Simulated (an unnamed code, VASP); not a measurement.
One calculation of HfO2, two programs

```
CELL_PARAMETERS angstrom
3.55802 0.00000 0.00000
0.00000 3.55802 0.00000
0.00000 0.00000 5.17186
ATOMIC_POSITIONS crystal
Hf 0.00000 0.00000 0.00000
Hf 0.50000 0.50000 0.50000
O 0.00000 0.50000 0.19721
O 0.50000 0.00000 0.30279
O 0.50000 0.00000 0.80279
O 0.00000 0.50000 0.69721
```

Alike in both runs: task relaxation of cell and atoms; functional PBEsol; k mesh 8 × 8 × 5; occupations fermi-dirac, width 0.05 eV; no spin polarisation.

|  | VASP | unnamed code |
| --- | --- | --- |
| version | VASP 6.6.1 | unnamed code |
| potentials or method | VASP PAW PBE potentials, release 64 (Hf_pv, O) | unnamed-code PAW |
| plane-wave cutoff (eV) | 600 | 420 |
| valence electrons in the cell | 44 | 76 |

The unnamed code gave:

* gap on the k mesh at the Fermi level, each at its own relaxed structure (eV): 4.59
* relaxed volume (Å³/atom): 10.95
* relaxed length of the cell vector where the two differ most in proportion (Å): 5.166

Question: What did VASP give for the same quantities?

Answer: gap on the k mesh at the Fermi level, each at its own relaxed structure (eV): 4.60; relaxed volume (Å³/atom): 10.78; relaxed length of the cell vector where the two differ most in proportion (Å): 5.129.

VASP's potentials were made for PBE, not for PBEsol. VASP's potentials hold 44 valence electrons a cell and the unnamed code's 76, so a difference there can come from the potentials and not from the codes.

Spin-orbit coupling is off throughout. Noted on the unnamed code's run: odd divisions of the mesh miss points on the zone boundary, where band edges often lie, so the gap on the mesh can be too wide; the plane-wave basis is chosen anew once the cell has moved, so the energies of steps on either side of that aren't comparable.

Run times:

- unnamed code: 29 s of wall time on 2 threads of an Arm Neoverse V1, started by `dft run input.yaml --threads 2 --pin off --max-ram 5632MiB --backend cpu --events-out ev --progress --plain --runs-dir out`.

Each run was timed once on a shared host, so it is rough. The unnamed code's time covers its whole relaxation, of 8 steps. The unnamed code was a development build.
